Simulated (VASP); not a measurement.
Runs of VASP 6.6.1 on Sr2TeO. Symmetry: P4/mmm, No. 123, tetragonal system. The conventional cell has a = 4.356 Å, b = 4.356 Å, c = 6.172 Å, α = 90.00°, β = 90.00°, γ = 90.00°. Within 4.1 Å of O (site symmetry 4/mmm) lie 6 Sr at 3.08 to 3.09 Å. Sr (site symmetry 4/mmm) has 4 Te at 3.08 Å and 2 O at 3.09 Å within 4.1 Å. Sr (site symmetry 4/mmm) has 4 O at 3.08 Å and 2 Te at 3.09 Å within 4.1 Å. Within 4.1 Å of Te (site symmetry 4/mmm) lie 6 Sr at 3.08 to 3.09 Å. 

| level | potentials or basis | k mesh | cutoff (eV) | gap on the mesh (eV) | pressure (GPa) |
| --- | --- | --- | --- | --- | --- |
| PBE | VASP PAW PBE potentials, release 64 (O, Sr_sv, Te) | 4 × 4 × 2 | 600 | 1.45 | (b) |
| PBE | VASP PAW PBE potentials, release 64 (O, Sr_sv, Te) | 4 × 4 × 4 | 600 | 1.45 | 0.7 |
| LDA | VASP PAW LDA potentials, release 64 (O, Sr_sv, Te) | 4 × 4 × 2 | 600 | 1.44 | -2.7 |
| r2SCAN | VASP PAW PBE potentials, release 64 (O, Sr_sv, Te) | 4 × 4 × 2 | 660 | (a) | 0.3 |

Alike in all rows: task single point; no spin polarisation; cell as given; smearing gaussian 0.01 eV.

Q: Fill in the values left out.

A: (a) 1.82; (b) 0.8.

Caveats: some runs use coarse meshes; spin-orbit coupling is left out, which moves the levels of the heavy elements; the PAW data sets were made with another functional, which shifts forces and pressure a little (at least some runs).

A k mesh can miss the band edges, and the runs leave out spin-orbit coupling on Sr, Te.

Wall-clock times with 4 atoms in the input: LDA single point, 28 s; PBE single point (2 runs), 34 to 50 s each; r2SCAN single point, 2.9 min. They ran on one MPI rank of Intel Xeon 8481C or Intel Xeon Platinum 8488C (Sapphire Rapids). Launch command: `mpirun -np 1 vasp_std > vasp.out`. The times give a sense of scale, and aren't a controlled comparison. The hosts were shared with other jobs, which can slow a run.
